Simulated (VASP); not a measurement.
**CaO: dielectric tensor with PBE**

CaO:

```
Ca O
1.0
     0.00000    2.39755    2.39755
     2.39755    0.00000    2.39755
     2.39755    2.39755    0.00000
Ca O
1 1
Direct
  0.00000 0.00000 0.00000
  0.50000 0.50000 0.50000
```

| Quantity | Value |
| --- | --- |
| Program | VASP 6.6.1 |
| Task | dielectric tensor |
| Functional | PBE |
| Potentials or basis | VASP PAW PBE potentials, release 64 (Ca_sv, O) |
| Cutoff | 520 eV |
| k mesh | 8 × 8 × 8 |
| Occupations | gaussian, width 0.01 eV |
| Spin | no spin polarisation |
| Dipole correction | no |
| Further INCAR settings | ALGO = Normal; EDIFF = 1e-08 |

```yaml
Band_gap_on_the_k_mesh: 3.63 eV (least direct gap 4.01 eV)
Electronic_dielectric_tensor_diagonal: 3.79
Born_charges_mean_of_the_diagonal: Ca +2.36; O -2.36 e
```

Levels at points of the mesh, in eV from the valence-band top:
| k point | band 4 | band 5 | band 6 | band 7 | band 8 | band 9 | band 10 | band 11 | band 12 |
| --- | --- | --- | --- | --- | --- | --- | --- | --- | --- |
| (0.00, 0.00, 0.00) | -18.37 | -15.55 | 0.00 | 0.00 | 0.00 | 4.77 | 6.24 | 6.24 | 6.24 |
| (0.50, 0.00, 0.00) | -18.42 | -14.32 | -2.66 | -1.22 | -1.22 | 7.08 | 8.39 | 8.39 | 8.56 |
| (0.50, 0.50, 0.00) | -18.60 | -15.31 | -1.30 | -0.37 | -0.37 | 3.63 | 8.10 | 8.93 | 9.58 |

Electronic dielectric tensor:
```
3.79 0.00 0.00
0.00 3.79 0.00
0.00 0.00 3.79
```

Born effective charge tensors (e):
atom 1, Ca
```
2.36 0.00 0.00
0.00 2.36 0.00
0.00 0.00 2.36
```
atom 2, O
```
-2.36  0.00  0.00
 0.00 -2.36  0.00
 0.00  0.00 -2.36
```

It took 6.4 min on 1 thread of Oxide Virtual Turin-like Processor, on a shared host, peak memory 0.17 GiB.

A k mesh can miss the band edges.
